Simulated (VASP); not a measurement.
# Ca2O3 (Pn-3m) in VASP: single point with PBE

Aim: the single point of Ca2O3 with PBE.

Everything below comes from runs of VASP 6.6.1. Logs are shortened: lines on timing, memory, paths and dates and some standing lists are left out, and cuts for length are marked.

**1. The cell of the first run**

Symmetry: Pn-3m, No. 224, cubic system. Conventional cell: a = 5.477 Å, b = 5.477 Å, c = 5.477 Å, α = 90.00°, β = 90.00°, γ = 90.00°. Ca (site symmetry -3m) has 6 O at 2.37 Å within 3.1 Å. O (site symmetry -42m) has 4 Ca at 2.37 Å and 4 O at 2.74 Å within 3.1 Å.

The cell was generated, and may not be a known phase.

**2. Single point, PBE**

INCAR

```
PREC     = Accurate       # precision mode
ENCUT    = 600            # plane-wave cutoff, eV
EDIFF    = 1E-6           # SCF threshold, eV
ISMEAR   = 0              # smearing method
SIGMA    = 0.1            # smearing width, eV
LREAL    = F              # projectors in reciprocal space
LASPH    = T              # aspherical terms in the spheres
NELM     = 120            # most SCF steps
ALGO     = Normal         # electronic algorithm
ISIF     = 2              # what is computed and relaxed
LWAVE    = F              # write WAVECAR
LCHARG   = T              # write CHGCAR
GGA      = PE             # functional
LELF     = T              # ELF
LVHAR    = T            
NBANDS   = 49             # bands
GGA_COMPAT= F
```

KPOINTS

```
regular mesh
0
Gamma
  4 4 4
```

POSCAR

```
Ca2O3
1.0
    5.4772086700      0.0000000000      0.0000000000
    0.0000000000      5.4772086700      0.0000000000
    0.0000000000      0.0000000000      5.4772086700
Ca O
4 6
Direct
    0.2500000000      0.2500000000      0.2500000000
    0.2500000000      0.7500000000      0.7500000000
    0.7500000000      0.7500000000      0.2500000000
    0.7500000000      0.2500000000      0.7500000000
    0.0000000000      0.5000000000      0.5000000000
    0.0000000000      0.5000000000      0.0000000000
    0.5000000000      0.0000000000      0.5000000000
    0.0000000000      0.0000000000      0.5000000000
    0.5000000000      0.0000000000      0.0000000000
    0.5000000000      0.5000000000      0.0000000000
```

Potentials or basis: VASP PAW PBE potentials, release 64 (Ca_sv, O).

The run is started by

```
> cat potpaw_PBE.64/Ca_sv/POTCAR potpaw_PBE.64/O/POTCAR > POTCAR
> mpirun -np 1 vasp_std > vasp.out
```

OUTCAR:

```text
PREC = Accurate
   ENCUT = 600
   EDIFF = 1E-6
   ISMEAR = 0
   LREAL = F
   LASPH = T
   NELM = 120
   ISIF = 2
   GGA = PE

 ion  position               nearest neighbor table
   1  0.250  0.250  0.250-   5 2.37   6 2.37   7 2.37   8 2.37   9 2.37  10 2.37
   2  0.250  0.750  0.750-   5 2.37   6 2.37   7 2.37   8 2.37   9 2.37  10 2.37
   3  0.750  0.750  0.250-   5 2.37   6 2.37   7 2.37   8 2.37   9 2.37  10 2.37
   4  0.750  0.250  0.750-   5 2.37   6 2.37   7 2.37   8 2.37   9 2.37  10 2.37
   5  0.000  0.500  0.500-   1 2.37   2 2.37   3 2.37   4 2.37
   6  0.000  0.500  0.000-   1 2.37   2 2.37   3 2.37   4 2.37
   7  0.500  0.000  0.500-   1 2.37   2 2.37   3 2.37   4 2.37
   8  0.000  0.000  0.500-   1 2.37   2 2.37   3 2.37   4 2.37
   9  0.500  0.000  0.000-   1 2.37   2 2.37   3 2.37   4 2.37
  10  0.500  0.500  0.000-   1 2.37   2 2.37   3 2.37   4 2.37

  LATTYP: Found a simple cubic cell.
 ALAT       =     5.4772086700

  Lattice vectors:

 A1 = (   5.4772086700,   0.0000000000,   0.0000000000)
 A2 = (   0.0000000000,   5.4772086700,   0.0000000000)
 A3 = (   0.0000000000,   0.0000000000,   5.4772086700)

Analysis of symmetry for initial positions (statically):
=====================================================================
 Subroutine PRICEL returns:
 Original cell was already a primitive cell.

 Routine SETGRP: Setting up the symmetry group for a
 simple cubic supercell.

 Subroutine GETGRP returns: Found 48 space group operations
 (whereof 24 operations were pure point group operations)
 out of a pool of 48 trial point group operations.

The static configuration has the point symmetry T_d .
 The point group associated with its full space group is O_h .

Analysis of symmetry for dynamics (positions and initial velocities):
=====================================================================
 Subroutine PRICEL returns:
 Original cell was already a primitive cell.

 Routine SETGRP: Setting up the symmetry group for a
 simple cubic supercell.

 Subroutine GETGRP returns: Found 48 space group operations
 (whereof 24 operations were pure point group operations)
 out of a pool of 48 trial point group operations.

The dynamic configuration has the point symmetry T_d .
 The point group associated with its full space group is O_h .

 Subroutine INISYM returns: Found 48 space group operations
 (whereof 24 operations are pure point group operations),
 and found     1 'primitive' translations

----------------------------------------------------------------------------------------

                                     Primitive cell

  volume of cell :     164.3152

  direct lattice vectors                    reciprocal lattice vectors
     5.477208670  0.000000000  0.000000000     0.182574749  0.000000000  0.000000000
     0.000000000  5.477208670  0.000000000     0.000000000  0.182574749  0.000000000
     0.000000000  0.000000000  5.477208670     0.000000000  0.000000000  0.182574749

  length of vectors
     5.477208670  5.477208670  5.477208670     0.182574749  0.182574749  0.182574749

  position of ions in fractional coordinates (direct lattice)
     0.250000000  0.250000000  0.250000000
     0.250000000  0.750000000  0.750000000
     0.750000000  0.750000000  0.250000000
     0.750000000  0.250000000  0.750000000
     0.000000000  0.500000000  0.500000000
     0.000000000  0.500000000  0.000000000
     0.500000000  0.000000000  0.500000000
     0.000000000  0.000000000  0.500000000
     0.500000000  0.000000000  0.000000000
     0.500000000  0.500000000  0.000000000

  ion indices of the primitive-cell ions
   primitive index   ion index
                 1           1
                 2           2
                 3           3
                 4           4
                 5           5
                 6           6
                 7           7
                 8           8
                 9           9
                10          10

----------------------------------------------------------------------------------------

 KPOINTS: regular mesh

Automatic generation of k-mesh.
 Grid dimensions read from file:
 generate k-points for:    4    4    4

 Generating k-lattice:

  Cartesian coordinates                     Fractional coordinates (reciprocal lattice)
     0.045643687  0.000000000  0.000000000     0.250000000  0.000000000  0.000000000
     0.000000000  0.045643687  0.000000000     0.000000000  0.250000000  0.000000000
     0.000000000  0.000000000  0.045643687     0.000000000  0.000000000  0.250000000

  Length of vectors
     0.045643687  0.045643687  0.045643687

  Shift w.r.t. Gamma in fractional coordinates (k-lattice)
     0.000000000  0.000000000  0.000000000

 Subroutine IBZKPT returns following result:
 ===========================================

 Found     10 irreducible k-points:

 Following reciprocal coordinates:
            Coordinates               Weight
  0.000000  0.000000  0.000000      1.000000
  0.250000  0.000000  0.000000      6.000000
  0.500000  0.000000  0.000000      3.000000
  0.250000  0.250000  0.000000     12.000000
  0.500000  0.250000  0.000000     12.000000
  0.500000  0.500000  0.000000      3.000000
  0.250000  0.250000  0.250000      8.000000
  0.500000  0.250000  0.250000     12.000000
  0.500000  0.500000  0.250000      6.000000
  0.500000  0.500000  0.500000      1.000000
   k-points           NKPTS =     10   k-points in BZ     NKDIM =     10   number of bands    NBANDS=     49
   number of dos      NEDOS =    301   number of ions     NIONS =     10
   total plane-waves  NPLWV = 110592
   dimension x,y,z NGX =    48 NGY =   48 NGZ =   48
   dimension x,y,z NGXF=    96 NGYF=   96 NGZF=   96
   ions per type =               4   6
   NGX,Y,Z   is equivalent  to a cutoff of  14.57, 14.57, 14.57 a.u.
   NGXF,Y,Z  is equivalent  to a cutoff of  29.14, 29.14, 29.14 a.u.
 SYSTEM =  unknown system
   PREC   = accura    normal or accurate (medium, high low for compatibility)
   ISTART =      0    job   : 0-new  1-cont  2-samecut
   ICHARG =      2    charge: 1-file 2-atom 10-const
   ISPIN  =      1    spin polarized calculation?
   LNONCOLLINEAR =      F non collinear calculations
   LSORBIT =      F    spin-orbit coupling
   LASPH  =      T    aspherical Exc in radial PAW
   ENCUT  =  600.0 eV  44.10 Ry    6.64 a.u.  10.94 10.94 10.94*2*pi/ulx,y,z
   NELM   =    120;   NELMIN=  2; NELMDL= -5     # of ELM steps
   EDIFF  = 0.1E-05   stopping-criterion for ELM
   LREAL  =      F    real-space projection
   EDIFFG = 0.1E-04   stopping-criterion for IOM
   NSW    =      0    number of steps for IOM
   IBRION =     -1    ionic relax: 0-MD 1-quasi-New 2-CG
   NFREE  =      0    steps in history (QN), initial steepest desc. (CG)
   ISIF   =      2    stress and relaxation
   ISYM   =      2    0-nonsym 1-usesym 2-fastsym
   POTIM  = 0.5000    time-step for ionic-motion
   TEBEG  =    0.0;   TEEND  =   0.0 temperature during run
   PSTRESS=    0.0 pullay stress
   NELECT =      76.0000    total number of electrons
   NUPDOWN=      -1.0000    fix difference up-down
   EMIN   =  10.00;   EMAX   =-10.00  energy-range for DOS
   EFERMI =   0.00;   METHOD = LEGACY
   ISMEAR =     0;   SIGMA  =   0.10  broadening in eV -4-tet -1-fermi 0-gaus
   EFERMI_NEDOS =   21; number of points for ismear=-14 and -15
   IALGO  =     38    algorithm
   IMIX   =      4    mixing-type and parameters
     AMIX     =   0.40;   BMIX     =  1.00
     AMIX_MAG =   1.60;   BMIX_MAG =  1.00
  volume/ion in A,a.u.               =      16.43       110.89
  Fermi-wavevector in a.u.,A,eV,Ry     =   1.266057  2.392502 21.808798  1.602901
  Thomas-Fermi vector in A             =   2.399278
   LORBIT       =      0    0 simple, 1 ext, 2 COOP (PROOUT), +10 PAW based schemes
   GGA     = PE    functional components
   LHFCALC =     F    Hartree Fock is set to
   AEXX    =    0.0000 exact exchange contribution
   IVDW    =     0    specifies the selected vdW correction
   LEPSILON=     F    determine dielectric tensor
   LRPA    =     F    only Hartree local field effects (RPA)
 non-spin polarized calculation
 Gauss-broadening in eV      SIGMA  =   0.10
  energy-cutoff  :      600.00
  volume of cell :      164.32
 maximum number of plane-waves:      5520
 NGX is ok and might be reduce to    48

 number of electron      75.9999969 magnetization

 Free energy of the ion-electron system (eV)
  ---------------------------------------------------
  ext. energy  EPLUGINS =         0.00000000
  ---------------------------------------------------
  free energy    TOTEN  =       -56.28020603 eV

  energy without entropy =      -56.18655393  energy(sigma->0) =      -56.23337998

 E-fermi :   0.5330     XC(G=0):  -9.1380

 val. band max:        0.5138019686   @ k =   0.2500   0.2500   0.2500
 cond. band min:       0.6424223605   @ k =   0.0000   0.0000   0.0000
 fundamental gap:      0.1286203919
 Fermi energy:         0.5330063516

 k-point     1 :       0.0000    0.0000    0.0000
  band No.  band energies     occupation
      1     -37.1584      2.00000
      2     -37.1243      2.00000
      3     -37.1243      2.00000
      4     -37.1243      2.00000
      5     -18.8282      2.00000
      6     -18.8282      2.00000
[... 41 lines left out ...]
     48       8.1277      0.00000
     49       8.8065      0.00000

 k-point     2 :       0.2500    0.0000    0.0000
  band No.  band energies     occupation
      1     -37.1534      2.00000
      2     -37.1293      2.00000
      3     -37.1243      2.00000
      4     -37.1243      2.00000
      5     -18.7422      2.00000
      6     -18.7408      2.00000
[... 408 lines left out ...]
 k-point    10 :       0.5000    0.5000    0.5000
  band No.  band energies     occupation
      1     -37.1336      2.00000
      2     -37.1336      2.00000
      3     -37.1336      2.00000
      4     -37.1301      2.00000
      5     -18.7452      2.00000
      6     -18.7452      2.00000
[... 41 lines left out ...]
     48       8.1308      0.00000
     49       8.2650      0.00000

------------------------ aborting loop because EDIFF is reached ----------------------------------------

  FORCE on cell =-STRESS in cart. coord.  units (eV):
  Direction    XX          YY          ZZ          XY          YZ          ZX
  --------------------------------------------------------------------------------------
  -------------------------------------------------------------------------------------
  Total       -1.6549568     -1.6549568     -1.6549568      0.0000000      0.0000000     -0.0000000
  in kB      -16.1368726    -16.1368726    -16.1368726      0.0000000      0.0000000     -0.0000000
  external PRESSURE =     -16.1368726 kB  Pullay stress =       0.0000000 kB

 VOLUME and BASIS-vectors are now :
 -----------------------------------------------------------------------------
  energy-cutoff  :      600.00
  volume of cell :      164.32
      direct lattice vectors                 reciprocal lattice vectors
     5.477208670  0.000000000  0.000000000     0.182574749  0.000000000  0.000000000
     0.000000000  5.477208670  0.000000000     0.000000000  0.182574749  0.000000000
     0.000000000  0.000000000  5.477208670     0.000000000  0.000000000  0.182574749

 POSITION                                       TOTAL-FORCE (eV/Angst)
 -----------------------------------------------------------------------------------
      1.36930      1.36930      1.36930        -0.000000      0.000000     -0.000000
      1.36930      4.10791      4.10791        -0.000000      0.000000      0.000000
      4.10791      4.10791      1.36930        -0.000000     -0.000000      0.000000
      4.10791      1.36930      4.10791        -0.000000     -0.000000      0.000000
      0.00000      2.73860      2.73860         0.000000      0.000000      0.000000
      0.00000      2.73860      0.00000         0.000000      0.000000     -0.000000
      2.73860      0.00000      2.73860         0.000000     -0.000000      0.000000
      0.00000      0.00000      2.73860        -0.000000     -0.000000     -0.000000
      2.73860      0.00000      0.00000        -0.000000     -0.000000     -0.000000
      2.73860      2.73860      0.00000         0.000000      0.000000      0.000000
 -----------------------------------------------------------------------------------
    total drift:                                0.000000      0.000000      0.000000

  FREE ENERGIE OF THE ION-ELECTRON SYSTEM (eV)
  ---------------------------------------------------
  free  energy   TOTEN  =       -56.2802060329 eV

  energy  without entropy=      -56.1865539322  energy(sigma->0) =      -56.23337998
```

Wall time 1.7 min (1 thread of AMD EPYC 7R43 (Zen 3), shared host); peak memory 0.31 GiB.

Results:

```yaml
Free_energy: -56.2802 eV
Pressure: -1.6 GPa
Band_gap_on_the_k_mesh: zero (bands 38 and 39 overlap by 1.02 eV)
```

Levels at points of the mesh, in eV from the Fermi level:
| k point | band 36 | band 37 | band 38 | band 39 | band 40 | band 41 |
| --- | --- | --- | --- | --- | --- | --- |
| (0.00, 0.00, 0.00) | 0.11 | 0.11 | 0.51 | 0.51 | 0.51 | 2.63 |
| (0.50, 0.00, 0.00) | -0.85 | 0.27 | 0.27 | 0.45 | 0.45 | 4.13 |
| (0.50, 0.50, 0.00) | -0.80 | -0.75 | -0.75 | 0.32 | 0.32 | 4.66 |
| (0.50, 0.50, 0.50) | -0.55 | -0.55 | -0.55 | -0.52 | -0.52 | 4.40 |

The gap in the log of VASP goes by the Fermi energy; the results here count the filled bands.